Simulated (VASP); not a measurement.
# BaO (Fm-3m) in VASP: single point with PBEsol

Aim: the single point of BaO with PBEsol.

Program: VASP 6.6.1. These are calculated values, not measurements. Logs are shortened: lines on timing, memory, paths and dates and some standing lists are left out, and cuts for length are marked.

**1. The cell of the first run**

Symmetry: Fm-3m, No. 225, cubic system. Conventional cell: a = 5.490 Å, b = 5.490 Å, c = 5.490 Å, α = 90.00°, β = 90.00°, γ = 90.00°. Within 3.6 Å of Ba (site symmetry m-3m) lie 6 O at 2.75 Å. O (site symmetry m-3m) has 6 Ba at 2.75 Å within 3.6 Å.

**2. Single point, PBEsol**

Input file INCAR:

```
  PREC = Accurate
  ENCUT = 600
  EDIFF = 1E-6
  ISMEAR = 0
  SIGMA = 0.01
  LREAL = F
  LASPH = T
  NELM = 120
  ALGO = Normal
  ISIF = 2
  LWAVE = F
  LCHARG = F
  GGA = PS
  NBANDS = 15
  GGA_COMPAT = F
```

Input file KPOINTS:

```
regular mesh
0
Gamma
  5 5 5
```

Input file POSCAR:

```
BaO
1.0
    0.0000000000      2.7451166368      2.7451166368
    2.7451166368      0.0000000000      2.7451166368
    2.7451166368      2.7451166368      0.0000000000
Ba O
1 1
Direct
    0.0000000000      0.0000000000      0.0000000000
    0.5000000000      0.5000000000      0.5000000000
```

Potentials or basis: VASP PAW PBE potentials, release 64 (Ba_sv, O).

The run is started by

```bash
> cat potpaw_PBE.64/Ba_sv/POTCAR potpaw_PBE.64/O/POTCAR > POTCAR
> mpirun -np 1 vasp_std > vasp.out
```

OUTCAR:

```text
PREC = Accurate
   ENCUT = 600
   EDIFF = 1E-6
   ISMEAR = 0
   LREAL = F
   LASPH = T
   NELM = 120
   ISIF = 2
   GGA = PS

 ion  position               nearest neighbor table
   1  0.000  0.000  0.000-   2 2.75   2 2.75   2 2.75   2 2.75   2 2.75   2 2.75
   2  0.500  0.500  0.500-   1 2.75   1 2.75   1 2.75   1 2.75   1 2.75   1 2.75

  LATTYP: Found a face centered cubic cell.
 ALAT       =     5.4902332736

  Lattice vectors:

 A1 = (   0.0000000000,   2.7451166368,   2.7451166368)
 A2 = (   2.7451166368,   0.0000000000,   2.7451166368)
 A3 = (   2.7451166368,   2.7451166368,   0.0000000000)

Analysis of symmetry for initial positions (statically):
=====================================================================
 Subroutine PRICEL returns:
 Original cell was already a primitive cell.

 Routine SETGRP: Setting up the symmetry group for a
 face centered cubic supercell.

 Subroutine GETGRP returns: Found 48 space group operations
 (whereof 48 operations were pure point group operations)
 out of a pool of 48 trial point group operations.

The static configuration has the point symmetry O_h .

Analysis of symmetry for dynamics (positions and initial velocities):
=====================================================================
 Subroutine PRICEL returns:
 Original cell was already a primitive cell.

 Routine SETGRP: Setting up the symmetry group for a
 face centered cubic supercell.

 Subroutine GETGRP returns: Found 48 space group operations
 (whereof 48 operations were pure point group operations)
 out of a pool of 48 trial point group operations.

The dynamic configuration has the point symmetry O_h .

 Subroutine INISYM returns: Found 48 space group operations
 (whereof 48 operations are pure point group operations),
 and found     1 'primitive' translations

----------------------------------------------------------------------------------------

                                     Primitive cell

  volume of cell :      41.3726

  direct lattice vectors                    reciprocal lattice vectors
     0.000000000  2.745116637  2.745116637    -0.182141623  0.182141623  0.182141623
     2.745116637  0.000000000  2.745116637     0.182141623 -0.182141623  0.182141623
     2.745116637  2.745116637  0.000000000     0.182141623  0.182141623 -0.182141623

  length of vectors
     3.882181178  3.882181178  3.882181178     0.315478545  0.315478545  0.315478545

[... 74 lines left out ...]
   TEBEG  =    0.0;   TEEND  =   0.0 temperature during run
   PSTRESS=    0.0 pullay stress
   NELECT =      16.0000    total number of electrons
   NUPDOWN=      -1.0000    fix difference up-down
   EMIN   =  10.00;   EMAX   =-10.00  energy-range for DOS
   EFERMI =   0.00;   METHOD = LEGACY
   ISMEAR =     0;   SIGMA  =   0.01  broadening in eV -4-tet -1-fermi 0-gaus
   EFERMI_NEDOS =   21; number of points for ismear=-14 and -15
   IALGO  =     38    algorithm
   IMIX   =      4    mixing-type and parameters
     AMIX     =   0.40;   BMIX     =  1.00
     AMIX_MAG =   1.60;   BMIX_MAG =  1.00
  volume/ion in A,a.u.               =      20.69       139.60
  Fermi-wavevector in a.u.,A,eV,Ry     =   1.192735  2.253943 19.355882  1.422617
  Thomas-Fermi vector in A             =   2.328766
   LORBIT       =      0    0 simple, 1 ext, 2 COOP (PROOUT), +10 PAW based schemes
   GGA     = PS    functional components
   LHFCALC =     F    Hartree Fock is set to
   AEXX    =    0.0000 exact exchange contribution
   IVDW    =     0    specifies the selected vdW correction
   LEPSILON=     F    determine dielectric tensor
   LRPA    =     F    only Hartree local field effects (RPA)
 non-spin polarized calculation
 Gauss-broadening in eV      SIGMA  =   0.01
  energy-cutoff  :      600.00
  volume of cell :       41.37
 maximum number of plane-waves:      1411
   NGX = 15   NGY = 15   NGZ = 15

 number of electron      15.9999997 magnetization

 Free energy of the ion-electron system (eV)
  ---------------------------------------------------
  ext. energy  EPLUGINS =         0.00000000
  ---------------------------------------------------
  free energy    TOTEN  =       -12.39432984 eV

  energy without entropy =      -12.39432984  energy(sigma->0) =      -12.39432984

 E-fermi :   1.8746     XC(G=0):  -9.9781

 val. band max:        1.7920350151   @ k =  -0.4000   0.4000   0.0000
 cond. band min:       3.8397527243   @ k =   0.4000   0.4000   0.0000
 fundamental gap:      2.0477177092
 Fermi energy:         1.8746400332

 k-point     1 :       0.0000    0.0000    0.0000
  band No.  band energies     occupation
      1     -23.9555      2.00000
      2     -13.1130      2.00000
      3      -8.3898      2.00000
      4      -8.3898      2.00000
      5      -8.3898      2.00000
      6       1.4724      2.00000
      7       1.4724      2.00000
      8       1.4724      2.00000
      9       5.3714      0.00000
     10       6.5077      0.00000
     11       6.5077      0.00000
     12       6.5077      0.00000
     13       8.8636      0.00000
     14       8.8636      0.00000
[... 149 lines left out ...]
      2     -13.5905      2.00000
      3      -9.4258      2.00000
      4      -9.3427      2.00000
      5      -8.5070      2.00000
      6       0.4675      2.00000
      7       1.2608      2.00000
      8       1.5802      2.00000
      9       5.6681      0.00000
     10       7.5334      0.00000
     11       9.0204      0.00000
     12      10.9015      0.00000
     13      11.6412      0.00000
     14      13.7347      0.00000
     15      14.8728      0.00000

------------------------ aborting loop because EDIFF is reached ----------------------------------------

  FORCE on cell =-STRESS in cart. coord.  units (eV):
  Direction    XX          YY          ZZ          XY          YZ          ZX
  --------------------------------------------------------------------------------------
  -------------------------------------------------------------------------------------
  Total        0.4780009      0.4780009      0.4780009      0.0000000      0.0000000     -0.0000000
  in kB       18.5108736     18.5108736     18.5108736      0.0000000      0.0000000     -0.0000000
  external PRESSURE =      18.5108736 kB  Pullay stress =       0.0000000 kB

 VOLUME and BASIS-vectors are now :
 -----------------------------------------------------------------------------
  energy-cutoff  :      600.00
  volume of cell :       41.37
      direct lattice vectors                 reciprocal lattice vectors
     0.000000000  2.745116637  2.745116637    -0.182141623  0.182141623  0.182141623
     2.745116637  0.000000000  2.745116637     0.182141623 -0.182141623  0.182141623
     2.745116637  2.745116637  0.000000000     0.182141623  0.182141623 -0.182141623

 POSITION                                       TOTAL-FORCE (eV/Angst)
 -----------------------------------------------------------------------------------
      0.00000      0.00000      0.00000        -0.000000     -0.000000     -0.000000
      2.74512      2.74512      2.74512         0.000000      0.000000      0.000000
 -----------------------------------------------------------------------------------
    total drift:                                0.000000     -0.000000      0.000000

  FREE ENERGIE OF THE ION-ELECTRON SYSTEM (eV)
  ---------------------------------------------------
  free  energy   TOTEN  =       -12.3943298438 eV

  energy  without entropy=      -12.3943298438  energy(sigma->0) =      -12.39432984
```

stdout:

```text
POSCAR found type information on POSCAR BaO
 POSCAR found :  2 types and       2 ions
 scaLAPACK will be used
 -----------------------------------------------------------------------------
|                                                                             |
|                                                                             |
|     You enforced a specific xc type in the INCAR file but a different       |
|     I HOPE YOU KNOW WHAT YOU ARE DOING!                                     |
|                                                                             |
 -----------------------------------------------------------------------------

 LDA part: xc-table for (Slater+PW92), standard interpolation
 POSCAR, INCAR and KPOINTS ok, starting setup
 FFT: planning ... GRIDC
 FFT: planning ... GRID_SOFT
 FFT: planning ... GRID
 WAVECAR not read
 entering main loop
```

Run time: 14 s. Hardware: 1 thread of AMD EPYC 7R13, shared host; peak memory 0.17 GiB.

Results:

- Free energy: -12.3943 eV
- Pressure: 1.9 GPa
- Band gap on the k mesh: 2.05 eV (least direct gap 2.20 eV)

Caveat: the PAW data sets were made with another functional, which shifts forces and pressure a little; spin-orbit coupling is left out, which moves the levels of the heavy elements; an odd mesh through Γ misses points on the zone boundary, where band edges can lie.
